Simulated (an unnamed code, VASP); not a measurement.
# Ir2Rh3 in VASP and in the unnamed code

```
CELL_PARAMETERS angstrom
2.73520 0.00000 0.00000
-1.36760 2.36875 0.00000
0.00000 0.00000 22.05160
ATOMIC_POSITIONS crystal
Ir 0.00000 0.00000 0.89914
Ir 0.00000 0.00000 0.10086
Ir 0.00000 0.00000 0.50000
Ir 0.33333 0.66667 0.00000
Rh 0.00000 0.00000 0.30063
Rh 0.00000 0.00000 0.69937
Rh 0.33333 0.66667 0.79912
Rh 0.33333 0.66667 0.20088
Rh 0.33333 0.66667 0.40047
Rh 0.33333 0.66667 0.59953
```

Alike in both runs: functional PBE; k mesh 18 × 18 × 2; occupations gaussian, width 0.1 eV; no spin polarisation.

The unnamed code relaxed the structure, and its values are those at the end. VASP's run is a single point on that final structure, the one shown.

```csv
,VASP,unnamed code
version,VASP 6.6.1,unnamed code
potentials or method,"VASP PAW PBE potentials, release 64 (Ir, Rh_pv)","scalar-relativistic, plane waves, PAW"
plane-wave cutoff (eV),500,420
valence electrons in the cell,126,170
```

|  | VASP | unnamed code | unnamed code less VASP |
| --- | --- | --- | --- |
| gap on the k mesh at the Fermi level (eV) | none | none | - |
| pressure (GPa) | 0.3 | 0.0 | -0.26 |
| rms of the force components (eV/Å) | 0.008 | 0.000 | -0.0080 |

A gap of «none» marks a metal or a gap that the smearing closes. VASP's potentials hold 126 valence electrons a cell and the unnamed code's 170, so a difference there can come from the potentials and not from the codes.

Spin-orbit coupling is off throughout.

Run times:

- unnamed code: 36 s of wall time on 4 threads of an Intel Xeon 6975P-C (Granite Rapids), started by `dft run input.yaml --threads 4 --pin off --max-ram 8192MiB --backend cpu --events-out ev --progress --plain --runs-dir out`.

Each time is that of a single run on a shared host, so it is rough. The unnamed code's time covers its whole relaxation, of 2 steps. The unnamed code was a development build.
